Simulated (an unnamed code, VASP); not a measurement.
# Two plane-wave programs on Ge

```
Ge
1.0
     1.48805   -2.59469    0.00000
     1.48805    2.59469    0.00000
     0.00000    0.00000    4.72760
Ge
2
Direct
  0.33345 0.66655 0.25000
  0.66655 0.33345 0.75000
```

Alike in both runs: task single point; functional r2SCAN50; k mesh 5 × 5 × 3; occupations fermi-dirac, width 0.05 eV; no spin polarisation.

|  | VASP | unnamed code |
| --- | --- | --- |
| version | VASP 6.6.1 | unnamed code |
| potentials or method | VASP PAW PBE potentials, release 64 (Ge_d) | unnamed-code PAW |
| plane-wave cutoff (eV) | 520 | 500 |
| valence electrons in the cell | 28 | 28 |

```csv
,VASP,unnamed code,unnamed code less VASP
gap on the k mesh at the Fermi level (eV),none,none,-
pressure (GPa),-0.6,-0.2,+0.36
"traceless stress, the component that is largest in VASP (GPa)",7.50,7.47,-0.023
rms of the force components (eV/Å),0.058,0.058,-0.0001
```

VASP's potentials were made for PBE, not for r2SCAN50. Atom by atom the forces differ by 0.000 eV/Å (rms over components). A gap of «none» marks a metal or a gap that the smearing closes.

The k mesh is coarse, so the values compare programs but aren't converged.

Run times:

- unnamed code: 20 s of wall time on 1 NVIDIA H100 GPU, with 2 threads of an AMD EPYC 7R13 (Zen 3).

Each run was timed once on a shared host, so it is rough. A time includes anything else that the run computed. The unnamed code was a development build.
